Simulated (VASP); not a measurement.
Here is a VASP 6.6.1 calculation.

File INCAR:

```
SYSTEM = SnSe2
  ALGO = Normal
  DIPOL = 0.5 0.5 0.500
  EDIFF = 1E-6
  ENCUT = 400
  GGA = PE
  GGA_COMPAT = .FALSE.
  IDIPOL = 3
  ISIF = 2
  ISMEAR = 0
  IVDW = 12
  LASPH = .TRUE.
  LCHARG = .TRUE.
  LDIPOL = .TRUE.
  LELF = .TRUE.
  LREAL = .FALSE.
  LVACPOTAV = .TRUE.
  LVHAR = .TRUE.
  LWAVE = .FALSE.
  NBANDS = 20
  NELM = 120
  NELMDL = -8
  PREC = Accurate
  SIGMA = 0.02
```

Contents of KPOINTS:

```
k-points
0
G
  9 9 1
  0 0 0
```

POSCAR

```
SnSe2
1.0
    4.0550000000      0.0000000000      0.0000000000
   -2.0275000000      3.5117330123      0.0000000000
    0.0000000000      0.0000000000     32.3737046298
Se Sn
2 1
Direct
    0.6666666667      0.3333333333      0.4492798239
    0.3333333333      0.6666666667      0.5507201761
    0.0000000000      0.0000000000      0.5000000000
```

Potentials or basis: VASP PAW PBE potentials, release 64 (Se, Sn_d).

Command:

```bash
$ cat potpaw_PBE.64/Se/POTCAR potpaw_PBE.64/Sn_d/POTCAR > POTCAR
$ mpirun -np 1 vasp_std > vasp.out
```

Estimate the band gap on the k mesh.

0.72 eV (least direct gap 0.93 eV).

What does it give for the ionisation potential of the upper face?

6.23 eV.

Predict the largest force.

0.822 eV/Å.

Forces in eV/Å, atoms in the order of the input:
```
Se   0.000  0.000  0.822
Se   0.000  0.000 -0.822
Sn   0.000  0.000  0.000
```

Caveat: semilocal functionals underestimate gaps, and a narrow one can read as zero; spin-orbit coupling is left out, which moves the levels of the heavy elements.

The PBE+D3(BJ) single point behind this (3 atoms in its input) took 3.2 min of wall time on one MPI rank of Intel Xeon (Emerald Rapids). The host was shared with other jobs, which can slow a run.
